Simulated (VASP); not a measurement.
The system is CuAu.

```
Au Cu
1.0
     1.44306    0.83315    4.25617
    -1.44306    0.83315    4.25617
     0.00000   -1.66630    4.25617
Au Cu
1 1
Direct
  0.00000 0.00000 0.00000
  0.50000 0.50000 0.50000
```

```yaml
Program: VASP 6.6.1
Task: relaxation of cell and atoms
Functional: BLYP
Potentials_or_basis: VASP PAW PBE potentials, release 64 (Au, Cu)
Cutoff: 600 eV
k_mesh: 11 × 11 × 11
Occupations: fermi-dirac, width 0.05 eV
Spin: no spin polarisation
```

At the start: pressure 9.5 GPa; volume 15.35 Å³/atom.

**Question.** How do energy, volume and symmetry change on relaxing?

**Answer.** Over 29 steps the energy falls by 35.9 meV/atom and the volume is 16.64 Å³/atom (+8.4 %); space group R-3m (No. 166, to 0.1 Å) before and after.

The path:
```csv
step,energy change (eV),largest force (eV/Å),pressure (GPa),volume (Å³)
1,0.0000,0.0000,9.54,30.70
2,-0.0345,0.0000,-5.08,34.95
3,-0.0643,0.0000,0.01,33.09
4,-0.0642,0.0000,-0.10,33.14
5,-0.0653,0.0000,-0.08,33.15
6,-0.0683,0.0000,0.19,33.20
7,-0.0719,0.0000,0.62,33.27
8,-0.0710,0.0000,-1.27,33.59
9,-0.0718,0.0000,0.54,33.36
10,-0.0717,0.0000,-0.59,33.41
11,-0.0718,0.0000,-0.11,33.38
12,-0.0718,0.0000,-0.12,33.37
13,-0.0718,0.0000,-0.10,33.36
14,-0.0718,0.0000,-0.10,33.36
15,-0.0718,0.0000,-0.30,33.36
16,-0.0718,0.0000,0.61,33.23
17,-0.0719,0.0000,0.07,33.29
18,-0.0719,0.0000,-0.02,33.29
19,-0.0719,0.0000,0.09,33.29
20,-0.0719,0.0000,-0.29,33.29
21,-0.0718,0.0000,0.66,33.19
22,-0.0719,0.0000,0.15,33.26
23,-0.0719,0.0000,0.28,33.27
24,-0.0719,0.0000,0.32,33.28
25,-0.0719,0.0000,0.00,33.29
26,-0.0719,0.0000,0.07,33.29
27,-0.0719,0.0000,0.02,33.29
28,-0.0719,0.0000,0.05,33.29
29,-0.0719,0.0000,-0.02,33.29
```

Final structure:
```
CELL_PARAMETERS angstrom
1.51284 0.87344 4.19841
-1.51284 0.87344 4.19841
0.00000 -1.74688 4.19841
ATOMIC_POSITIONS crystal
Au 0.00000 0.00000 0.00000
Cu 0.50000 0.50000 0.50000
```

Caveat: the PAW data sets were made with another functional, which shifts forces and pressure a little.

The BLYP cell relaxation behind this (2 atoms in its input) took 47 min of wall time on one MPI rank of Intel Xeon Platinum 8259CL (Skylake/Cascade Lake). Command: `mpirun -np 1 vasp_std > vasp.out`. The host was shared, so the time is rough.
